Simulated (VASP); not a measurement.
Ta3AsAu2O13, 19 atoms in the cell. The typed cell holds 19 atoms: a = 5.735 Å, b = 6.008 Å, c = 7.949 Å, α = 71.32°, β = 73.43°, γ = 65.48°. 

| Item | Value |
| --- | --- |
| Program | VASP 6.6.1 |
| Task | single point |
| Functional | LDA |
| Potentials or basis | VASP PAW LDA potentials, release 64 (Ta_pv, As, Au, O) |
| Cutoff | 600 eV |
| k mesh | 4 × 4 × 3 |
| Occupations | fermi-dirac, width 0.05 eV |
| Spin | no spin polarisation |
| Dipole correction | no |
| Further INCAR settings | ALGO = Normal; EDIFF = 1e-06; NBANDS = 84 |

Potentials or basis: VASP PAW LDA potentials, release 64 (Ta_pv, As, Au, O).

Command:

```console
$ cat potpaw_LDA.64/Ta_pv/POTCAR potpaw_LDA.64/As/POTCAR potpaw_LDA.64/Au/POTCAR potpaw_LDA.64/O/POTCAR > POTCAR
$ mpirun -np 1 vasp_std > vasp.out
```

Hardware: 1 thread of Intel Xeon 8259CL (shared host).

Task: Estimate the wall time of this run.

Result: Run time: 35 min on 1 thread of Intel Xeon 8259CL (shared host), peak memory 0.62 GiB. Counts: scf iterations 16, k points 26.
